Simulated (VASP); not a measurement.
# CdTe (P-1) in VASP: a series of runs

Runs on CdTe. Level: PBEsol. Tasks: single point.

Everything below comes from runs of VASP 6.6.1. Logs are shortened: lines on timing, memory, paths and dates and some standing lists are left out, and cuts for length are marked.

### 1 The cell of the first run

The typed cell holds 4 atoms: a = 4.378 Å, b = 4.334 Å, c = 6.091 Å, α = 90.81°, β = 90.00°, γ = 90.55°.

### 2 Single point, PBEsol

File INCAR:

```
  PREC = Accurate
  ENCUT = 520
  EDIFF = 1E-7
  ISMEAR = -1
  SIGMA = 0.02
  LREAL = F
  LASPH = T
  NELM = 80
  ALGO = Normal
  ISIF = 2
  LWAVE = F
  LCHARG = F
  GGA = PS
  NBANDS = 26
```

File KPOINTS:

```
Automatic mesh
0
Gamma
  6 6 4
```

File POSCAR:

```
CdTe
1.0
    3.0807640450     -3.1099354550      0.0001465900
    3.0498179550      3.0792825450     -0.0307995000
   -0.0304532600     -0.0304532600      6.0906520000
Cd Te
2 2
Direct
    0.2770300000      0.7229700000      0.7500000000
    0.7229700000      0.2770300000      0.2500000000
    0.7661370000      0.2338630000      0.7500000000
    0.2338630000      0.7661370000      0.2500000000
```

Potentials or basis: VASP PAW PBE potentials, release 64 (Cd, Te).

Command:

```sh
$ cat potpaw_PBE.64/Cd/POTCAR potpaw_PBE.64/Te/POTCAR > POTCAR
$ mpirun -np 1 vasp_std > vasp.out
```

OUTCAR:

```text
PREC = Accurate
   ENCUT = 520
   EDIFF = 1E-7
   ISMEAR = -1
   LREAL = F
   LASPH = T
   NELM = 80
   ISIF = 2
   GGA = PS

 ion  position               nearest neighbor table
   1  0.277  0.723  0.750-   3 3.03   4 3.05   4 3.06   3 3.07   3 3.07   3 3.16
   2  0.723  0.277  0.250-   4 3.03   3 3.05   3 3.06   4 3.07   4 3.07   4 3.16
   3  0.766  0.234  0.750-   1 3.03   2 3.05   2 3.06   1 3.07   1 3.07   1 3.16
   4  0.234  0.766  0.250-   2 3.03   1 3.05   1 3.06   2 3.07   2 3.07   2 3.16

  LATTYP: Found a triclinic cell.
 ALAT       =     4.3775341982
 B/A-ratio  =     1.4138947746
 C/A-ratio  =     1.9839871192
 COS(alpha) =     0.0000458599
 COS(beta)  =     0.4992382626
 COS(gamma) =     0.7139320302

  Lattice vectors:

 A1 = (   3.0807640450,  -3.1099354550,   0.0001465900)
 A2 = (   0.0309460900,  -6.1892180000,   0.0309460900)
 A3 = (   6.1610352600,  -0.0001996500,  -6.1213049100)

Analysis of symmetry for initial positions (statically):
=====================================================================
 Subroutine PRICEL returns:
 Original cell was already a primitive cell.

 Routine SETGRP: Setting up the symmetry group for a
 triclinic supercell.

 Subroutine GETGRP returns: Found  2 space group operations
 (whereof  2 operations were pure point group operations)
 out of a pool of  2 trial point group operations.

The static configuration has the point symmetry S_2 .

Analysis of symmetry for dynamics (positions and initial velocities):
=====================================================================
 Subroutine PRICEL returns:
 Original cell was already a primitive cell.

 Routine SETGRP: Setting up the symmetry group for a
 triclinic supercell.

 Subroutine GETGRP returns: Found  2 space group operations
 (whereof  2 operations were pure point group operations)
 out of a pool of  2 trial point group operations.

The dynamic configuration has the point symmetry S_2 .

 Subroutine INISYM returns: Found  2 space group operations
 (whereof  2 operations are pure point group operations),
 and found     1 'primitive' translations

----------------------------------------------------------------------------------------

                                     Primitive cell

  volume of cell :     115.5417

  direct lattice vectors                    reciprocal lattice vectors
     3.080764045 -3.109935455  0.000146590     0.162312891 -0.160759697  0.000007766
     3.049817955  3.079282545 -0.030799500     0.163936804  0.162399143  0.001631680
    -0.030453260 -0.030453260  6.090652000     0.000825097  0.000825097  0.164194286

  length of vectors
     4.377534198  4.334088042  6.090804264     0.228449458  0.230762691  0.164198432

  position of ions in fractional coordinates (direct lattice)
     0.277030000  0.722970000  0.750000000
     0.722970000  0.277030000  0.250000000
     0.766137000  0.233863000  0.750000000
     0.233863000  0.766137000  0.250000000

  ion indices of the primitive-cell ions
   primitive index   ion index
                 1           1
                 2           2
                 3           3
                 4           4

----------------------------------------------------------------------------------------

 KPOINTS: Automatic mesh

Automatic generation of k-mesh.
 Grid dimensions read from file:
 generate k-points for:    6    6    4

 Generating k-lattice:

  Cartesian coordinates                     Fractional coordinates (reciprocal lattice)
     0.027052148 -0.026793283  0.000001294     0.166666667  0.000000000 -0.000000000
     0.027322801  0.027066524  0.000271947    -0.000000000  0.166666667  0.000000000
     0.000206274  0.000206274  0.041048571    -0.000000000  0.000000000  0.250000000

  Length of vectors
     0.038074910  0.038460449  0.041049608

  Shift w.r.t. Gamma in fractional coordinates (k-lattice)
     0.000000000  0.000000000  0.000000000

 Subroutine IBZKPT returns following result:
 ===========================================

 Found     76 irreducible k-points:

 Following reciprocal coordinates:
            Coordinates               Weight
  0.000000  0.000000  0.000000      1.000000
  0.166667 -0.000000 -0.000000      2.000000
  0.333333 -0.000000 -0.000000      2.000000
  0.500000 -0.000000 -0.000000      1.000000
 -0.000000  0.166667 -0.000000      2.000000
  0.166667  0.166667 -0.000000      2.000000
[... 16 lines left out ...]
  0.333333 -0.000000  0.250000      2.000000
  0.500000 -0.000000  0.250000      2.000000
 [... further k-points ...]
   k-points           NKPTS =     76   k-points in BZ     NKDIM =     76   number of bands    NBANDS=     26
   number of dos      NEDOS =    301   number of ions     NIONS =      4
   total plane-waves  NPLWV =  55296
   dimension x,y,z NGX =    36 NGY =   32 NGZ =   48
   dimension x,y,z NGXF=    72 NGYF=   64 NGZF=   96
   ions per type =               2   2
   NGX,Y,Z   is equivalent  to a cutoff of  13.67, 12.27, 13.10 a.u.
   NGXF,Y,Z  is equivalent  to a cutoff of  27.34, 24.55, 26.20 a.u.
 SYSTEM =  unknown system
   PREC   = accura    normal or accurate (medium, high low for compatibility)
   ISTART =      0    job   : 0-new  1-cont  2-samecut
   ICHARG =      2    charge: 1-file 2-atom 10-const
   ISPIN  =      1    spin polarized calculation?
   LNONCOLLINEAR =      F non collinear calculations
   LSORBIT =      F    spin-orbit coupling
   LASPH  =      T    aspherical Exc in radial PAW
   ENCUT  =  520.0 eV  38.22 Ry    6.18 a.u.   8.14  8.06 11.32*2*pi/ulx,y,z
   NELM   =     80;   NELMIN=  2; NELMDL= -5     # of ELM steps
   EDIFF  = 0.1E-06   stopping-criterion for ELM
   LREAL  =      F    real-space projection
   EDIFFG = 0.1E-05   stopping-criterion for IOM
   NSW    =      0    number of steps for IOM
   IBRION =     -1    ionic relax: 0-MD 1-quasi-New 2-CG
   NFREE  =      0    steps in history (QN), initial steepest desc. (CG)
   ISIF   =      2    stress and relaxation
   ISYM   =      2    0-nonsym 1-usesym 2-fastsym
   POTIM  = 0.5000    time-step for ionic-motion
   TEBEG  =    0.0;   TEEND  =   0.0 temperature during run
   PSTRESS=    0.0 pullay stress
   NELECT =      36.0000    total number of electrons
   NUPDOWN=      -1.0000    fix difference up-down
   EMIN   =  10.00;   EMAX   =-10.00  energy-range for DOS
   EFERMI =   0.00;   METHOD = LEGACY
   ISMEAR =    -1;   SIGMA  =   0.02  broadening in eV -4-tet -1-fermi 0-gaus
   EFERMI_NEDOS =   21; number of points for ismear=-14 and -15
   IALGO  =     38    algorithm
   IMIX   =      4    mixing-type and parameters
     AMIX     =   0.40;   BMIX     =  1.00
     AMIX_MAG =   1.60;   BMIX_MAG =  1.00
  volume/ion in A,a.u.               =      28.89       194.93
  Fermi-wavevector in a.u.,A,eV,Ry     =   1.109846  2.097305 16.759093  1.231759
  Thomas-Fermi vector in A             =   2.246391
   LORBIT       =      0    0 simple, 1 ext, 2 COOP (PROOUT), +10 PAW based schemes
   GGA     = PS    functional components
   LHFCALC =     F    Hartree Fock is set to
   AEXX    =    0.0000 exact exchange contribution
   IVDW    =     0    specifies the selected vdW correction
   LEPSILON=     F    determine dielectric tensor
   LRPA    =     F    only Hartree local field effects (RPA)
 non-spin polarized calculation
  energy-cutoff  :      520.00
  volume of cell :      115.54
 maximum number of plane-waves:      3138
 NGX is ok and might be reduce to    36
   NGX = 17   NGY = 17   NGZ = 23

 number of electron      35.9999996 magnetization

 Free energy of the ion-electron system (eV)
  ---------------------------------------------------
  ext. energy  EPLUGINS =         0.00000000
  ---------------------------------------------------
  free energy    TOTEN  =       -10.38022260 eV

  energy without entropy =      -10.37537283  energy(sigma->0) =      -10.37779771

 E-fermi :   3.6100     XC(G=0):  -9.8151

 val. band max:        3.5955384535   @ k =   0.5000  -0.0000   0.5000
 cond. band min:       3.6112363711   @ k =   0.1667  -0.1667   0.2500
 fundamental gap:      0.0156979176
 Fermi energy:         3.6100181164

 k-point     1 :       0.0000    0.0000    0.0000
  band No.  band energies     occupation
      1      -7.8798      2.00000
      2      -7.0440      2.00000
      3      -4.6004      2.00000
      4      -4.5874      2.00000
      5      -4.5710      2.00000
      6      -4.5482      2.00000
[... 18 lines left out ...]
     25      11.1626      0.00000
     26      11.3047      0.00000

 k-point     2 :       0.1667   -0.0000   -0.0000
  band No.  band energies     occupation
      1      -7.7431      2.00000
      2      -6.9878      2.00000
      3      -4.6121      2.00000
      4      -4.5965      2.00000
      5      -4.5854      2.00000
      6      -4.5628      2.00000
[... 18 lines left out ...]
     25      10.8090      0.00000
     26      11.2973      0.00000

 k-point     3 :       0.3333   -0.0000   -0.0000
  band No.  band energies     occupation
      1      -7.3927      2.00000
      2      -6.9050      2.00000
      3      -4.6648      2.00000
      4      -4.6562      2.00000
      5      -4.6049      2.00000
      6      -4.5675      2.00000
[... 18 lines left out ...]
     25       9.6412      0.00000
     26      11.0872      0.00000

 k-point     4 :       0.5000   -0.0000   -0.0000
  band No.  band energies     occupation
      1      -7.0769      2.00000
      2      -6.9734      2.00000
      3      -4.6884      2.00000
      4      -4.6854      2.00000
      5      -4.6019      2.00000
      6      -4.5893      2.00000
[... 18 lines left out ...]
     25       9.6644      0.00000
     26      10.3402      0.00000
[... 496 lines left out ...]
      1      -7.5890      2.00000
      2      -7.0290      2.00000
      3      -4.6441      2.00000
      4      -4.6090      2.00000
      5      -4.5880      2.00000
      6      -4.5815      2.00000
[... 18 lines left out ...]
     25      10.4648      0.00000
     26      10.8237      0.00000

 k-point    23 :       0.3333   -0.0000    0.2500
  band No.  band energies     occupation
      1      -7.2582      2.00000
      2      -6.8929      2.00000
      3      -4.6839      2.00000
      4      -4.6700      2.00000
      5      -4.6417      2.00000
      6      -4.5815      2.00000
[... 18 lines left out ...]
     25       9.2210      0.00000
     26      10.7752      0.00000

 k-point    24 :       0.5000   -0.0000    0.2500
  band No.  band energies     occupation
      1      -6.9806      2.00000
      2      -6.8994      2.00000
      3      -4.7012      2.00000
      4      -4.6988      2.00000
      5      -4.6383      2.00000
      6      -4.6320      2.00000
[... 18 lines left out ...]
     25       9.8298      0.00000
     26      10.1972      0.00000

 [... further k-points ...]
[... 5 lines left out ...]
  --------------------------------------------------------------------------------------
  -------------------------------------------------------------------------------------
  Total       -2.2564289     -2.1629188     -2.0863035      0.0761459      0.0933445      0.0822462
  in kB      -31.2891409    -29.9924676    -28.9300689      1.0558895      1.2943772      1.1404802
  external PRESSURE =     -30.0705591 kB  Pullay stress =       0.0000000 kB

 VOLUME and BASIS-vectors are now :
 -----------------------------------------------------------------------------
  energy-cutoff  :      520.00
  volume of cell :      115.54
      direct lattice vectors                 reciprocal lattice vectors
     3.080764045 -3.109935455  0.000146590     0.162312891 -0.160759697  0.000007766
     3.049817955  3.079282545 -0.030799500     0.163936804  0.162399143  0.001631680
    -0.030453260 -0.030453260  6.090652000     0.000825097  0.000825097  0.164194286

 POSITION                                       TOTAL-FORCE (eV/Angst)
 -----------------------------------------------------------------------------------
      3.03555      1.34184      4.54576        -0.001306      0.036493      0.000847
      3.06458     -1.40295      1.51424         0.001306     -0.036493     -0.000847
      3.05069     -1.68535      4.56090         0.003485      0.017780      0.000056
      3.04944      1.62424      1.49910        -0.003485     -0.017780     -0.000056
 -----------------------------------------------------------------------------------
    total drift:                               -0.000000     -0.000000      0.000000

  FREE ENERGIE OF THE ION-ELECTRON SYSTEM (eV)
  ---------------------------------------------------
  free  energy   TOTEN  =       -10.3802225959 eV

  energy  without entropy=      -10.3753728270  energy(sigma->0) =      -10.37779771
```

It took 2.4 min on 1 thread of Intel Xeon 6975P-C, shared host; peak memory 0.36 GiB.

Results:

```yaml
Free_energy: -10.3802 eV
Pressure: -3.0 GPa
Largest_force: 0.037 eV/Å
Band_gap_on_the_k_mesh: zero (band 18 reaches 3.71 eV, above the bottom of band 19 at 2.33 eV)
```

Forces on the atoms (eV/Å):
```
Cd  -0.001  0.036  0.001
Cd   0.001 -0.036 -0.001
Te   0.003  0.018  0.000
Te  -0.003 -0.018  0.000
```

Stress tensor (GPa, compression positive):
```
-3.13  0.11  0.11
 0.11 -3.00  0.13
 0.11  0.13 -2.89
```

Levels at points of the mesh, in eV from the Fermi level:
```
           k point  band 14  band 15  band 16  band 17  band 18  band 19  band 20  band 21  band 22  band 23
(0.00, 0.00, 0.00)    -2.07    -1.95    -1.33    -0.46    -0.41    -0.29     0.20     4.21     6.87     7.00
(0.50, 0.00, 0.00)    -3.94    -2.32    -2.29    -0.20    -0.13     2.59     2.64     4.51     4.59     4.81
(0.00, 0.50, 0.00)    -3.91    -2.30    -2.27    -0.25    -0.18     2.50     2.56     4.42     4.51     4.72
(0.50, 0.50, 0.00)    -4.00    -2.03    -2.01    -1.91    -1.90    -1.28    -1.22     4.10     4.28     8.92
(0.00, 0.00, 0.50)    -2.86    -1.31    -1.31    -1.21    -1.20     1.59     1.60     5.02     5.03     5.52
(0.50, 0.00, 0.50)    -5.08    -0.04    -0.01     0.02     0.04     2.69     2.70     3.98     4.00     4.07
(0.00, 0.50, 0.50)    -5.02    -0.09    -0.04    -0.03     0.04     2.59     2.69     3.87     3.94     3.97
(0.50, 0.50, 0.50)    -3.36    -3.12    -3.12    -3.09    -3.09     2.36     2.39     4.73     4.76     6.64
```

Caveat: the PAW data sets were made with another functional, which shifts forces and pressure a little; spin-orbit coupling is left out, which moves the levels of the heavy elements.

### 3 Single point, PBEsol

File INCAR:

```
SYSTEM = CdTe
PREC = Accurate ; ENCUT = 520
EDIFF = 1E-6 ; ISMEAR = -1
SIGMA = 0.02 ; LREAL = .False.
LASPH = .True. ; NELM = 100
ALGO = Normal ; ISIF = 2
LWAVE = .False. ; LCHARG = .True.
GGA = PS ; LELF = .True.
LVHAR = .True. ; NBANDS = 26
```

File KPOINTS:

```
Automatic mesh
0
Gamma
  6 6 4
  0 0 0
```

File POSCAR:

```
CdTe
1.0
    3.0756063633     -3.1048266367      0.0000977267
    3.0549756367      3.0843913633     -0.0205330000
   -0.0203021733     -0.0203021733      6.0906520000
Cd Te
2 2
Direct
    0.2770300000      0.7229700000      0.7500000000
    0.7229700000      0.2770300000      0.2500000000
    0.7661370000      0.2338630000      0.7500000000
    0.2338630000      0.7661370000      0.2500000000
```

Potentials or basis: VASP PAW PBE potentials, release 64 (Cd, Te).

Command:

```sh
$ cat potpaw_PBE.64/Cd/POTCAR potpaw_PBE.64/Te/POTCAR > POTCAR
$ mpirun -np 1 vasp_std > vasp.out
```

It took 2.3 min on 1 thread of Intel Xeon 6975P-C, shared host; peak memory 0.36 GiB.

Results (log left out):

```yaml
Free_energy: -10.3808 eV
Pressure: -3.0 GPa
Largest_force: 0.036 eV/Å
Band_gap_on_the_k_mesh: zero (band 18 reaches 3.70 eV, above the bottom of band 19 at 2.33 eV)
```

Forces in eV/Å, atoms in the order of the input:
```
Cd  -0.001  0.036  0.001
Cd   0.001 -0.036 -0.001
Te   0.002  0.017  0.000
Te  -0.002 -0.017  0.000
```

Stress tensor (GPa, compression positive):
```
-3.14  0.07  0.07
 0.07 -3.00  0.08
 0.07  0.08 -2.91
```

Levels at points of the mesh, in eV from the Fermi level:
| k point | band 15 | band 16 | band 17 | band 18 | band 19 | band 20 | band 21 | band 22 |
| --- | --- | --- | --- | --- | --- | --- | --- | --- |
| (0.00, 0.00, 0.00) | -1.97 | -1.32 | -0.44 | -0.40 | -0.31 | 0.20 | 4.21 | 6.89 |
| (0.50, 0.00, 0.00) | -2.31 | -2.29 | -0.21 | -0.14 | 2.57 | 2.63 | 4.50 | 4.58 |
| (0.00, 0.50, 0.00) | -2.30 | -2.27 | -0.24 | -0.17 | 2.51 | 2.57 | 4.44 | 4.53 |
| (0.50, 0.50, 0.00) | -2.01 | -1.99 | -1.92 | -1.91 | -1.28 | -1.22 | 4.10 | 4.28 |
| (0.00, 0.00, 0.50) | -1.30 | -1.29 | -1.21 | -1.21 | 1.59 | 1.60 | 5.02 | 5.03 |
| (0.50, 0.00, 0.50) | -0.04 | -0.02 | 0.02 | 0.03 | 2.68 | 2.69 | 3.98 | 3.99 |
| (0.00, 0.50, 0.50) | -0.07 | -0.04 | -0.01 | 0.04 | 2.61 | 2.68 | 3.90 | 3.95 |
| (0.50, 0.50, 0.50) | -3.12 | -3.11 | -3.09 | -3.09 | 2.36 | 2.38 | 4.74 | 4.76 |

Caveat: the PAW data sets were made with another functional, which shifts forces and pressure a little; spin-orbit coupling is left out, which moves the levels of the heavy elements.

(Continued in part 2 of 2.)
